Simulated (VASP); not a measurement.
Ho2O: single point with PBE

Ho2O:

```
Ho O
1.0
     3.70976    0.00000    0.00000
     0.00000    3.70976    0.00000
     0.00000    0.00000   10.44571
Ho O
4 2
Direct
  0.50000 0.00000 0.11423
  0.50000 0.00000 0.61423
  0.00000 0.50000 0.38577
  0.00000 0.50000 0.88577
  0.00000 0.00000 0.50000
  0.50000 0.50000 0.00000
```

The cell was generated, and may not be a known phase.

| Quantity | Value |
| --- | --- |
| Program | VASP 6.6.1 |
| Task | single point |
| Functional | PBE |
| Potentials or basis | VASP PAW PBE potentials, release 64 (Ho_3, O), 4f in core |
| Cutoff | 600 eV |
| k mesh | 8 × 8 × 4 |
| Occupations | gaussian, width 0.1 eV |
| Spin | no spin polarisation |
| Dipole correction | no |
| Further INCAR settings | ALGO = Normal; EDIFF = 1e-06; NBANDS = 33 |

```
Pressure               : 0.9 GPa
Largest force          : 0.130 eV/Å
Band gap on the k mesh : zero (bands 24 and 25 overlap by 0.19 eV)
```

Forces on the atoms (eV/Å):
```
Ho   0.000  0.000  0.130
Ho   0.000  0.000  0.130
Ho   0.000  0.000 -0.130
Ho   0.000  0.000 -0.130
O    0.000  0.000  0.000
O    0.000  0.000  0.000
```

Stress tensor (GPa, compression positive):
```
0.92 0.00 0.00
0.00 0.92 0.00
0.00 0.00 0.78
```

Levels at points of the mesh, in eV from the Fermi level:
```csv
k point,band 20,band 21,band 22,band 23,band 24,band 25,band 26,band 27,band 28,band 29
"(0.00, 0.00, 0.00)",-5.42,-3.97,-2.27,-2.11,-0.78,0.76,1.25,1.40,2.74,2.74
"(0.50, 0.00, 0.00)",-5.53,-1.52,-1.52,-0.79,-0.79,0.50,0.50,1.76,1.76,2.27
"(0.50, 0.50, 0.00)",-4.55,-0.58,-0.58,0.00,0.00,0.28,0.28,0.33,0.33,1.10
"(0.00, 0.00, 0.50)",-5.42,-3.43,-3.43,-1.08,-1.08,0.71,0.71,2.53,2.53,2.75
"(0.50, 0.00, 0.50)",-5.54,-1.56,-1.56,-0.65,-0.65,0.35,0.35,1.71,1.71,2.23
"(0.50, 0.50, 0.50)",-4.55,-0.58,-0.58,0.12,0.12,0.12,0.12,0.34,0.34,1.09
```

Wall time 4.7 min on 1 thread of Intel(R) Xeon(R) Platinum 8124M CPU @ 3.00GHz (Skylake/Cascade Lake), on a shared host, peak memory 0.39 GiB.

Caveat: spin-orbit coupling is left out, which moves the levels of the heavy elements; the 4f electrons are frozen in the core, so they carry no moment and show no levels; the run has no spin polarisation. With open d or f shells a metallic result of PBE can be an artefact of self-interaction; +U or a hybrid may open a gap.
